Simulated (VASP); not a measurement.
## B6N: relaxation of cell and atoms with PBE

B6N:

```xyz
7
Lattice="-2.6621 2.6621 2.6621 2.6621 -2.6621 2.6621 2.6621 2.6621 -2.6621" Properties=species:S:1:pos:R:3 pbc="T T T"
B     1.5514    0.0000    0.0000
B     3.7728    0.0000    0.0000
B     0.0000    1.5514    0.0000
B     0.0000    3.7728    0.0000
B     0.0000    0.0000    1.5514
B     0.0000    0.0000    3.7728
N     0.0000    0.0000    0.0000
```

The cell was generated, and may not be a known phase.

```json
{
 "Program": "VASP 6.6.1",
 "Task": "relaxation of cell and atoms",
 "Functional": "PBE",
 "Potentials or basis": "VASP PAW PBE potentials, release 64 (B, N)",
 "Cutoff": "600 eV",
 "k mesh": "4 × 4 × 4",
 "Occupations": "gaussian, width 0.2 eV",
 "Spin": "no spin polarisation",
 "Dipole correction": "no",
 "Further INCAR settings": "ALGO = Normal; EDIFF = 1e-07; IBRION = 2; EDIFFG = -0.08; NSW = 36; ISIF = 3"
}
```

```
Relaxed volume                        : 8.38 Å³/atom
Relaxed cell                          : a = 4.239 Å, b = 4.239 Å, c = 4.239 Å, α = 109.47°, β = 109.47°, γ = 109.47°
Space group after relaxing (to 0.1 Å) : Im-3m (No. 229)
Energy gained by relaxing             : 578.0 meV/atom
Ionic steps                           : 14
Pressure after relaxing               : 0.0 GPa
Largest force after relaxing          : 0.029 eV/Å
Band gap on the k mesh                : zero (an odd number of electrons rules out a gap without spin polarisation)
```

Forces in eV/Å, atoms in the order of the input:
```
B   -0.029  0.000  0.000
B    0.029  0.000  0.000
B    0.000 -0.029  0.000
B    0.000  0.029  0.000
B    0.000  0.000 -0.029
B    0.000  0.000  0.029
N    0.000  0.000  0.000
```

The path:
| step | energy change (eV) | largest force (eV/Å) | pressure (GPa) | volume (Å³) |
| --- | --- | --- | --- | --- |
| 1 | 0.0000 | 1.3305 | -12.11 | 75.46 |
| 2 | -1.3125 | 2.2791 | -11.60 | 66.91 |
| 3 | -1.9325 | 1.9295 | 62.06 | 45.17 |
| 4 | -2.3326 | 2.5334 | -0.02 | 58.87 |
| 5 | -2.9694 | 2.7043 | 17.57 | 51.72 |
| 6 | -2.8770 | 1.6573 | 34.00 | 48.45 |
| 7 | -2.9865 | 2.4213 | 22.98 | 50.41 |
| 8 | -3.1993 | 0.1439 | 32.81 | 49.32 |
| 9 | -3.2303 | 0.6809 | 30.00 | 49.57 |
| 10 | -3.5281 | 0.4446 | 23.17 | 51.24 |
| 11 | -4.0042 | 0.3106 | 6.19 | 56.46 |
| 12 | -4.0305 | 0.5283 | 2.10 | 58.07 |
| 13 | -4.0305 | 0.5508 | 1.68 | 58.25 |
| 14 | -4.0459 | 0.0287 | -0.04 | 58.64 |

Final structure:
```
B N
1.0
    -2.44743    2.44743    2.44743
     2.44743   -2.44743    2.44743
     2.44743    2.44743   -2.44743
B N
6 1
Direct
  0.00000 0.34162 0.34162
  0.00000 0.65838 0.65838
  0.34162 0.00000 0.34162
  0.65838 0.00000 0.65838
  0.34162 0.34162 0.00000
  0.65838 0.65838 0.00000
  0.00000 0.00000 0.00000
```

Levels at points of the mesh, in eV from the Fermi level:
| k point | band 7 | band 8 | band 9 | band 10 | band 11 | band 12 | band 13 | band 14 | band 15 |
| --- | --- | --- | --- | --- | --- | --- | --- | --- | --- |
| (0.00, 0.00, 0.00) | -6.31 | -3.74 | -3.74 | -3.74 | -2.22 | -2.22 | -2.22 | 2.52 | 2.52 |
| (0.50, 0.00, 0.00) | -6.83 | -5.91 | -2.41 | -0.83 | -0.21 | -0.17 | -0.03 | 1.53 | 1.61 |
| (0.50, 0.50, 0.50) | -5.19 | -3.65 | -3.65 | -3.65 | 0.61 | 0.61 | 0.61 | 2.20 | 2.20 |

It took 3.3 min on 1 thread of Intel Xeon 8481C, on a shared host, peak memory 0.24 GiB.

Caveat: the k points lie up to 0.45 Å⁻¹ apart in the final cell, too coarse for converged energies and pressures of a metal; the volume moved by over 15 % at a fixed basis, so the end points are rough; the highest band is partly filled, so the run has too few bands; an odd number of electrons without spin polarisation forces a metal; a magnetic or distorted state may lie lower.
